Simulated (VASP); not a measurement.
Input of a VASP 6.6.1 run:

File INCAR:

```
SYSTEM = AcSb
PREC = Accurate
ENCUT = 500
EDIFF = 1E-6
ISMEAR = 0
SIGMA = 0.05
LREAL = .FALSE.
LASPH = .TRUE.
NELM = 200
ALGO = Normal
ISIF = 2
LWAVE = .FALSE.
LCHARG = .FALSE.
GGA = PE
NBANDS = 15
GGA_COMPAT = .FALSE.
LMAXMIX = 6
```

File KPOINTS:

```
regular mesh
0
G
  4 4 4
  0 0 0
```

The input POSCAR:

```
AcSb
1.0
    4.2398699063      0.0000000000      0.0000000000
    0.0000000000      4.2398699063      0.0000000000
    0.0000000000      0.0000000000      4.2398699063
Ac Sb
1 1
Direct
    0.0000000000      0.0000000000      0.0000000000
    0.5000000000      0.5000000000      0.5000000000
```

Potentials or basis: VASP PAW PBE potentials, release 64 (Ac, Sb).

Run with:

```sh
$ cat potpaw_PBE.64/Ac/POTCAR potpaw_PBE.64/Sb/POTCAR > POTCAR
$ mpirun -np 1 vasp_std > vasp.out
```

Q: Estimate the pressure.

A: -4.3 GPa.

Q: Predict the band gap on the k mesh.

A: Zero (bands 8 and 9 overlap by 0.28 eV).

Caveat: the k points lie up to 0.37 Å⁻¹ apart; spin-orbit coupling is left out, which moves the levels of the heavy elements.

Timing: the PBE single point behind this (2 atoms in its input) took 13 s (wall time) on one MPI rank of Intel Xeon Platinum 8375C (Ice Lake). The host was shared with other jobs.
